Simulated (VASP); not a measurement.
# HF (Pm-3m) in VASP: settings compared, part 2 of 2

VASP 6.6.1.

### Step 4. Relaxation of cell and atoms, PBEsol

This run uses another cell than the first one, of 8.53 Å³/atom.

INCAR reads:

```
SYSTEM = HF
  ALGO = Normal
  EDIFF = 1E-7
  EDIFFG = -0.01
  ENCUT = 600
  GGA = PS
  GGA_COMPAT = .False.
  IBRION = 2
  ISIF = 3
  ISMEAR = -1
  LASPH = .True.
  LCHARG = .False.
  LREAL = .False.
  LWAVE = .False.
  NELM = 120
  NELMIN = 4
  NSW = 100
  PREC = Accurate
  SIGMA = 0.03
```

KPOINTS reads:

```
k-points
0
Gamma
  8 8 8
  0 0 0
```

POSCAR reads:

```
HF
1.0
    2.5740955900      0.0000000000      0.0000000000
    0.0000000000      2.5740955900      0.0000000000
    0.0000000000      0.0000000000      2.5740955900
H F
1 1
Direct
    0.0000000000      0.0000000000      0.0000000000
    0.5000000000      0.5000000000      0.5000000000
```

Potentials or basis: VASP PAW PBE potentials, release 64 (H, F).

Launch:

```bash
> cat potpaw_PBE.64/H/POTCAR potpaw_PBE.64/F/POTCAR > POTCAR
> mpirun -np 1 vasp_std > vasp.out
```

OUTCAR:

```text
SYSTEM = HF
   EDIFF = 1E-7
   EDIFFG = -0.01
   ENCUT = 600
   GGA = PS
   IBRION = 2
   ISIF = 3
   ISMEAR = -1
   LASPH = .True.
   LREAL = .False.
   NELM = 120
   NELMIN = 4
   NSW = 100
   PREC = Accurate

 ion  position               nearest neighbor table
   1  0.000  0.000  0.000-
   2  0.500  0.500  0.500-

  LATTYP: Found a simple cubic cell.
 ALAT       =     2.5740955900

  Lattice vectors:

 A1 = (   2.5740955900,   0.0000000000,   0.0000000000)
 A2 = (   0.0000000000,   2.5740955900,   0.0000000000)
 A3 = (   0.0000000000,   0.0000000000,   2.5740955900)

Analysis of symmetry for initial positions (statically):
=====================================================================
 Subroutine PRICEL returns:
 Original cell was already a primitive cell.

 Routine SETGRP: Setting up the symmetry group for a
 simple cubic supercell.

 Subroutine GETGRP returns: Found 48 space group operations
 (whereof 48 operations were pure point group operations)
 out of a pool of 48 trial point group operations.

The static configuration has the point symmetry O_h .

Analysis of symmetry for dynamics (positions and initial velocities):
=====================================================================
 Subroutine PRICEL returns:
 Original cell was already a primitive cell.

 Routine SETGRP: Setting up the symmetry group for a
 simple cubic supercell.

 Subroutine GETGRP returns: Found 48 space group operations
 (whereof 48 operations were pure point group operations)
 out of a pool of 48 trial point group operations.

The dynamic configuration has the point symmetry O_h .

 Subroutine INISYM returns: Found 48 space group operations
 (whereof 48 operations are pure point group operations),
 and found     1 'primitive' translations

----------------------------------------------------------------------------------------
[... 81 lines left out ...]
   NGX,Y,Z   is equivalent  to a cutoff of  15.50, 15.50, 15.50 a.u.
   NGXF,Y,Z  is equivalent  to a cutoff of  31.00, 31.00, 31.00 a.u.
 SYSTEM =  HF
   PREC   = accura    normal or accurate (medium, high low for compatibility)
   ISTART =      0    job   : 0-new  1-cont  2-samecut
   ICHARG =      2    charge: 1-file 2-atom 10-const
   ISPIN  =      1    spin polarized calculation?
   LNONCOLLINEAR =      F non collinear calculations
   LSORBIT =      F    spin-orbit coupling
   LASPH  =      T    aspherical Exc in radial PAW
   ENCUT  =  600.0 eV  44.10 Ry    6.64 a.u.   5.14  5.14  5.14*2*pi/ulx,y,z
   NELM   =    120;   NELMIN=  4; NELMDL= -5     # of ELM steps
   EDIFF  = 0.1E-06   stopping-criterion for ELM
   LREAL  =      F    real-space projection
   EDIFFG = -.1E-01   stopping-criterion for IOM
   NSW    =    100    number of steps for IOM
   IBRION =      2    ionic relax: 0-MD 1-quasi-New 2-CG
   NFREE  =      1    steps in history (QN), initial steepest desc. (CG)
   ISIF   =      3    stress and relaxation
   ISYM   =      2    0-nonsym 1-usesym 2-fastsym
   POTIM  = 0.5000    time-step for ionic-motion
   TEBEG  =    0.0;   TEEND  =   0.0 temperature during run
   PSTRESS=    0.0 pullay stress
   NELECT =       8.0000    total number of electrons
   NUPDOWN=      -1.0000    fix difference up-down
   EMIN   =  10.00;   EMAX   =-10.00  energy-range for DOS
   EFERMI =   0.00;   METHOD = LEGACY
   ISMEAR =    -1;   SIGMA  =   0.03  broadening in eV -4-tet -1-fermi 0-gaus
   EFERMI_NEDOS =   21; number of points for ismear=-14 and -15
   IALGO  =     38    algorithm
   IMIX   =      4    mixing-type and parameters
     AMIX     =   0.40;   BMIX     =  1.00
     AMIX_MAG =   1.60;   BMIX_MAG =  1.00
  volume/ion in A,a.u.               =       8.53        57.55
  Fermi-wavevector in a.u.,A,eV,Ry     =   1.271980  2.403693 22.013304  1.617932
  Thomas-Fermi vector in A             =   2.404883
   LORBIT       =      0    0 simple, 1 ext, 2 COOP (PROOUT), +10 PAW based schemes
   GGA     = PS    functional components
   LHFCALC =     F    Hartree Fock is set to
   AEXX    =    0.0000 exact exchange contribution
   IVDW    =     0    specifies the selected vdW correction
   LEPSILON=     F    determine dielectric tensor
   LRPA    =     F    only Hartree local field effects (RPA)
 conjugate gradient relaxation of ions
 non-spin polarized calculation
  energy-cutoff  :      600.00
  volume of cell :       17.06
 maximum number of plane-waves:       587
 NGX is ok and might be reduce to    24

--------------------------------------- Ionic step        1  -------------------------------------------

 number of electron       8.0000003 magnetization

 Free energy of the ion-electron system (eV)
  ---------------------------------------------------
  ext. energy  EPLUGINS =         0.00000000
  ---------------------------------------------------
  free energy    TOTEN  =        -4.44447056 eV

  energy without entropy =       -4.44397591  energy(sigma->0) =       -4.44422323

 E-fermi :  -2.5213     XC(G=0):  -9.5613

 val. band max:       -2.5836706787   @ k =   0.5000   0.5000   0.0000
 cond. band min:      -1.9982841866   @ k =   0.1250   0.0000   0.0000
 fundamental gap:      0.5853864922
 Fermi energy:        -2.5213291429
[... 680 lines left out ...]
--------------------------------------- Ionic step        5  -------------------------------------------

 number of electron       8.0000004 magnetization

 Free energy of the ion-electron system (eV)
  ---------------------------------------------------
  ext. energy  EPLUGINS =         0.00000000
  ---------------------------------------------------
  free energy    TOTEN  =        -4.92388838 eV

  energy without entropy =       -4.92348465  energy(sigma->0) =       -4.92368652

 E-fermi :   0.5610     XC(G=0): -11.3104

 val. band max:        0.5185502227   @ k =   0.5000   0.5000   0.0000
 cond. band min:       1.4816056294   @ k =   0.5000   0.5000   0.0000
 fundamental gap:      0.9630554067
 Fermi energy:         0.5609976342
[... 293 lines left out ...]
  FREE ENERGIE OF THE ION-ELECTRON SYSTEM (eV)
  ---------------------------------------------------
  free  energy   TOTEN  =        -4.9238883792 eV

  energy  without entropy=       -4.9234846511  energy(sigma->0) =       -4.92368652

 reached required accuracy - stopping structural energy minimisation
```

OSZICAR:

```text
N       E                     dE             d eps       ncg     rms          rms(c)
DAV:   1     0.217803571194E+02    0.21780E+02   -0.48666E+03   568   0.981E+02
DAV:   2    -0.532318642743E+01   -0.27104E+02   -0.25757E+02   656   0.145E+02
DAV:   3    -0.560271438105E+01   -0.27953E+00   -0.27953E+00   720   0.197E+01
[... 47 lines left out ...]
DAV:   3    -0.492413956401E+01    0.72715E-03   -0.29927E-03   560   0.496E-01    0.113E-01
DAV:   4    -0.492388930885E+01    0.25026E-03   -0.23936E-04   568   0.138E-01    0.109E-02
DAV:   5    -0.492388854030E+01    0.76855E-06   -0.75384E-06   584   0.246E-02    0.295E-03
DAV:   6    -0.492388835702E+01    0.18329E-06   -0.38202E-07   608   0.825E-03    0.212E-04
DAV:   7    -0.492388837917E+01   -0.22149E-07   -0.15627E-09   280   0.630E-04
   5 F= -.49238884E+01 E0= -.49236865E+01  d E =-.479418E+00
```

Run time: 20 s. Hardware: 1 thread of Intel Xeon (Emerald Rapids), shared host; peak memory 0.14 GiB.

Results:

- Free energy: -4.9239 eV
- Relaxed volume: 5.90 Å³/atom
- Relaxed cell: a = 2.277 Å, b = 2.277 Å, c = 2.277 Å, α = 90.00°, β = 90.00°, γ = 90.00°
- Space group after relaxing (to 0.1 Å): Pm-3m (No. 221)
- Energy gained by relaxing: 239.7 meV/atom
- Ionic steps: 5
- Pressure after relaxing: -0.1 GPa
- Band gap on the k mesh: zero (bands 4 and 5 overlap by 0.70 eV)

The path:
```csv
step,energy change (eV),largest force (eV/Å),pressure (GPa),volume (Å³)
1,0.0000,0.0000,-20.72,17.06
2,-0.3102,0.0000,-16.73,14.48
3,-0.4689,0.0000,-5.55,12.37
4,-0.4782,0.0000,2.16,11.59
5,-0.4794,0.0000,-0.14,11.80
```

Final structure:
```
H F
1.0
     2.27653    0.00000    0.00000
     0.00000    2.27653    0.00000
     0.00000    0.00000    2.27653
H F
1 1
Direct
  0.00000 0.00000 0.00000
  0.50000 0.50000 0.50000
```

Caveat: the volume moved by over 15 % at a fixed basis, so the end points are rough; the nearest neighbours stand farther apart than a usual bond; the PAW data sets were made with another functional, which shifts forces and pressure a little.

### Step 5. Single point, r2SCAN+rVV10

This run uses another cell than the first one, of 5.94 Å³/atom.

POSCAR reads:

```
HF
1.0
    2.2812407425      0.0000000000      0.0000000000
    0.0000000000      2.2812407425      0.0000000000
    0.0000000000      0.0000000000      2.2812407425
H F
1 1
Direct
    0.0000000000      0.0000000000      0.0000000000
    0.5000000000      0.5000000000      0.5000000000
```

INCAR.step1 reads:

```
SYSTEM = HF
PREC = Accurate
ENCUT = 660
ISMEAR = -1
SIGMA = 0.03
LREAL = .False.
LASPH = .True.
NELM = 120
NBANDS = 11
GGA = PE
ALGO = Normal
EDIFF = 1E-5
LWAVE = .True.
LCHARG = .False.
GGA_COMPAT = .False.
```

INCAR.step2 reads:

```
SYSTEM = HF
PREC = Accurate
ENCUT = 660
EDIFF = 1E-6
ISMEAR = -1
SIGMA = 0.03
LREAL = .False.
LASPH = .True.
NELM = 120
ALGO = Normal
ISIF = 2
LWAVE = .False.
LCHARG = .False.
METAGGA = R2SCAN
LMIXTAU = .True.
LUSE_VDW = .True.
IVDW_NL = 2
BPARAM = 11.95
CPARAM = 0.0093
NBANDS = 11
ISTART = 1
GGA_COMPAT = .False.
```

KPOINTS reads:

```
regular mesh
0
Gamma
  12 12 12
  0 0 0
```

Potentials or basis: VASP PAW PBE potentials, release 64 (H, F).

Launch:

```bash
> cat potpaw_PBE.64/H/POTCAR potpaw_PBE.64/F/POTCAR > POTCAR
> cp INCAR.step1 INCAR
> mpirun -np 1 vasp_std > vasp.out
> cp INCAR.step2 INCAR
> mpirun -np 1 vasp_std > vasp.out
```

OUTCAR:

```text
SYSTEM = HF
   PREC = Accurate
   ENCUT = 660
   EDIFF = 1E-6
   ISMEAR = -1
   LREAL = .False.
   LASPH = .True.
   NELM = 120
   ISIF = 2
   METAGGA = R2SCAN
   IVDW_NL = 2
   BPARAM = 11.95
   ISTART = 1

 ion  position               nearest neighbor table
   1  0.000  0.000  0.000-
   2  0.500  0.500  0.500-

  LATTYP: Found a simple cubic cell.
 ALAT       =     2.2812407425

  Lattice vectors:

 A1 = (   2.2812407425,   0.0000000000,   0.0000000000)
 A2 = (   0.0000000000,   2.2812407425,   0.0000000000)
 A3 = (   0.0000000000,   0.0000000000,   2.2812407425)

Analysis of symmetry for initial positions (statically):
=====================================================================
 Subroutine PRICEL returns:
 Original cell was already a primitive cell.

 Routine SETGRP: Setting up the symmetry group for a
 simple cubic supercell.

 Subroutine GETGRP returns: Found 48 space group operations
 (whereof 48 operations were pure point group operations)
 out of a pool of 48 trial point group operations.

The static configuration has the point symmetry O_h .

Analysis of symmetry for dynamics (positions and initial velocities):
=====================================================================
 Subroutine PRICEL returns:
 Original cell was already a primitive cell.

 Routine SETGRP: Setting up the symmetry group for a
 simple cubic supercell.

 Subroutine GETGRP returns: Found 48 space group operations
 (whereof 48 operations were pure point group operations)
 out of a pool of 48 trial point group operations.

The dynamic configuration has the point symmetry O_h .

 Subroutine INISYM returns: Found 48 space group operations
 (whereof 48 operations are pure point group operations),
 and found     1 'primitive' translations

----------------------------------------------------------------------------------------

                                     Primitive cell

  volume of cell :      11.8717
[... 116 lines left out ...]
   AEXX    =    0.0000 exact exchange contribution
   IVDW_NL    =     2    kernel type
   BPARAM     =11.9500
   IVDW    =     0    specifies the selected vdW correction
   LEPSILON=     F    determine dielectric tensor
   LRPA    =     F    only Hartree local field effects (RPA)
 non-spin polarized calculation
  energy-cutoff  :      660.00
  volume of cell :       11.87
 maximum number of plane-waves:       480
 NGX is ok and might be reduce to    20

 number of electron       7.9999992 magnetization

 Free energy of the ion-electron system (eV)
  ---------------------------------------------------
  ext. energy  EPLUGINS =         0.00000000
  ---------------------------------------------------
  free energy    TOTEN  =        -5.67986664 eV

  energy without entropy =       -5.67971572  energy(sigma->0) =       -5.67979118

 E-fermi :   0.1388     XC(G=0): -11.5591

 val. band max:        0.0710846584   @ k =   0.5000   0.5000   0.0000
 cond. band min:       0.8042610512   @ k =   0.0833   0.0000   0.0000
 fundamental gap:      0.7331763928
 Fermi energy:         0.1387699263

 k-point     1 :       0.0000    0.0000    0.0000
  band No.  band energies     occupation
      1     -24.0854      2.00000
      2      -0.8818      2.00000
      3      -0.8818      2.00000
      4      -0.8818      2.00000
      5      -0.2632      2.00000
      6      24.3768      0.00000
      7      24.3768      0.00000
      8      30.0859      0.00000
      9      31.5962      0.00000
     10      31.5962      0.00000
     11      31.5962      0.00000
[... 309 lines left out ...]
 k-point    24 :       0.4167    0.3333    0.0000
  band No.  band energies     occupation
      1     -22.0787      2.00000
      2      -5.4019      2.00000
      3      -3.6866      2.00000
      4      -0.0660      1.99783
      5       3.0340      0.00000
      6      19.2247      0.00000
      7      21.5737      0.00000
      8      29.0787      0.00000
      9      31.5461      0.00000
     10      32.6526      0.00000
     11      38.2274      0.00000

 [... further k-points ...]

------------------------ aborting loop because EDIFF is reached ----------------------------------------

  FORCE on cell =-STRESS in cart. coord.  units (eV):
  Direction    XX          YY          ZZ          XY          YZ          ZX
  --------------------------------------------------------------------------------------
  -------------------------------------------------------------------------------------
  Total       -0.0636075     -0.0636075     -0.0636075     -0.0000000     -0.0000000      0.0000000
  in kB       -8.5843144     -8.5843144     -8.5843144     -0.0000000     -0.0000000      0.0000000
  external PRESSURE =      -8.5843144 kB  Pullay stress =       0.0000000 kB

 VOLUME and BASIS-vectors are now :
 -----------------------------------------------------------------------------
  energy-cutoff  :      660.00
  volume of cell :       11.87
      direct lattice vectors                 reciprocal lattice vectors
     2.281240743  0.000000000  0.000000000     0.438357943  0.000000000  0.000000000
     0.000000000  2.281240743  0.000000000     0.000000000  0.438357943  0.000000000
     0.000000000  0.000000000  2.281240743     0.000000000  0.000000000  0.438357943

 POSITION                                       TOTAL-FORCE (eV/Angst)
 -----------------------------------------------------------------------------------
      0.00000      0.00000      0.00000         0.000000      0.000000      0.000000
      1.14062      1.14062      1.14062         0.000000      0.000000      0.000000
 -----------------------------------------------------------------------------------
    total drift:                                0.000000      0.000000      0.000000

  FREE ENERGIE OF THE ION-ELECTRON SYSTEM (eV)
  ---------------------------------------------------
  free  energy   TOTEN  =        -5.6798666447 eV

  energy  without entropy=       -5.6797157208  energy(sigma->0) =       -5.67979118
```

OSZICAR.step1:

```text
N       E                     dE             d eps       ncg     rms          rms(c)
DAV:   1     0.262695960470E+02    0.26270E+02   -0.52595E+03  1928   0.817E+02
DAV:   2    -0.503965250847E+01   -0.31309E+02   -0.29673E+02  2146   0.168E+02
DAV:   3    -0.553104739368E+01   -0.49139E+00   -0.49124E+00  2085   0.191E+01
DAV:   4    -0.553185572433E+01   -0.80833E-03   -0.80833E-03  1911   0.846E-01
DAV:   5    -0.553185767341E+01   -0.19491E-05   -0.19491E-05  2020   0.362E-02    0.607E+00
DAV:   6    -0.458670467401E+01    0.94515E+00   -0.55291E+00  1875   0.125E+01    0.189E+00
DAV:   7    -0.455125033962E+01    0.35454E-01   -0.61621E-02  1953   0.214E+00    0.973E-01
DAV:   8    -0.453701781550E+01    0.14233E-01   -0.28189E-02  1901   0.154E+00    0.122E-01
DAV:   9    -0.453695670532E+01    0.61110E-04   -0.30363E-04  2004   0.142E-01    0.716E-02
DAV:  10    -0.453698405253E+01   -0.27347E-04   -0.14522E-04  1884   0.118E-01    0.177E-02
DAV:  11    -0.453698100998E+01    0.30425E-05   -0.49090E-06  1038   0.197E-02
   1 F= -.45369810E+01 E0= -.45369047E+01  d E =-.152649E-03
```

It took 31 s on 1 thread of Intel Xeon (Emerald Rapids), shared host; peak memory 0.18 GiB.

Results:

| Item | Value |
| --- | --- |
| Free energy | -5.6799 eV |
| Pressure | -0.9 GPa |
| Band gap on the k mesh | zero (bands 4 and 5 overlap by 0.33 eV) |

Levels at points of the mesh, in eV from the Fermi level:
```tsv
k point	band 1	band 2	band 3	band 4	band 5	band 6	band 7	band 8
(0.00, 0.00, 0.00)	-24.22	-1.02	-1.02	-1.02	-0.40	24.24	24.24	29.95
(0.50, 0.00, 0.00)	-22.86	-7.73	-0.48	-0.48	5.25	15.18	29.41	29.41
(0.50, 0.50, 0.00)	-21.86	-4.62	-4.62	-0.07	1.29	20.82	20.82	26.54
(0.50, 0.50, 0.50)	-21.02	-3.41	-3.41	-3.41	4.33	16.42	16.42	16.42
```

Caveat: the nearest neighbours stand farther apart than a usual bond; semilocal functionals underestimate gaps, and a narrow one can read as zero; the PAW data sets were made with another functional, which shifts forces and pressure a little.

### Step 6. The runs side by side

```csv
task,level,cell,k mesh,cutoff (eV),gap on the mesh (eV),pressure (GPa),relaxed volume (Å³/atom)
single point,PBEsol,"a = 2.278 Å, 2 atoms",8 × 8 × 8,600,none,-0.6,-
relaxation of cell and atoms,r2SCAN+rVV10,"relaxed from a = 2.278 Å, 2 atoms",10 × 10 × 10,660,none,-0.1,5.90
relaxation of cell and atoms,PBEsol,"relaxed from a = 2.574 Å, 2 atoms",8 × 8 × 8,600,none,-0.1,5.90
single point,r2SCAN+rVV10,"a = 2.281 Å, 2 atoms",12 × 12 × 12,660,none,-0.9,-
```

Alike in all rows: potentials or basis VASP PAW PBE potentials, release 64 (H, F); no spin polarisation; smearing fermi-dirac 0.03 eV.

Caveats: the nearest neighbours stand farther apart than a usual bond; the PAW data sets were made with another functional, which shifts forces and pressure a little; semilocal functionals underestimate gaps, and a narrow one can read as zero (at least some runs); the volume moved by over 15 % at a fixed basis, so the end points are rough (at least some runs).

Total energies depend on the potentials used, so only differences within one code and one set of settings carry meaning.

The gap in the log of VASP goes by the Fermi energy; the results here count the filled bands.